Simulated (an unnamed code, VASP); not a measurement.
# One calculation of TeW, two programs

```
Te W
1.0
     2.95337    0.00000    0.00000
    -1.47668    2.55769    0.00000
     0.00000    0.00000   11.27735
Te W
2 2
Direct
  0.00000 0.00000 0.00000
  0.00000 0.00000 0.50000
  0.00000 0.00000 0.75002
  0.00000 0.00000 0.24998
```

Alike in both runs: functional PBE; k mesh 5 × 5 × 3; occupations gaussian, width 0.2 eV; no spin polarisation.

The unnamed code relaxed the structure, and its values are those at the end. VASP's run is a single point on that final structure, the one shown.

|  | VASP | unnamed code |
| --- | --- | --- |
| version | VASP 6.6.1 | unnamed code |
| potentials or method | VASP PAW PBE potentials, release 64 (Te, W_sv) | scalar-relativistic, plane waves, PAW |
| plane-wave cutoff (eV) | 500 | 420 |
| valence electrons in the cell | 40 | 60 |

```tsv
	VASP	unnamed code	unnamed code less VASP
gap on the k mesh at the Fermi level (eV)	none	none	-
pressure (GPa)	-0.1	-0.1	-0.03
```

A gap of «none» marks a metal or a gap that the smearing closes. VASP's potentials hold 40 valence electrons a cell and the unnamed code's 60, so a difference there can come from the potentials and not from the codes.

The k mesh is coarse, so the values compare programs but aren't converged. Neither program's run includes spin-orbit coupling.

Time and hardware:

- unnamed code: 25 s of wall time on 1 thread of an Intel Xeon 6975P-C (Granite Rapids), started by `dft run input.yaml --threads 1 --pin off --max-ram 2560MiB --backend cpu --events-out ev --progress --plain --runs-dir out`.

Each time is that of a single run on a shared host, so it is rough. The unnamed code's time covers its whole relaxation, of 15 steps. The unnamed code was a development build.
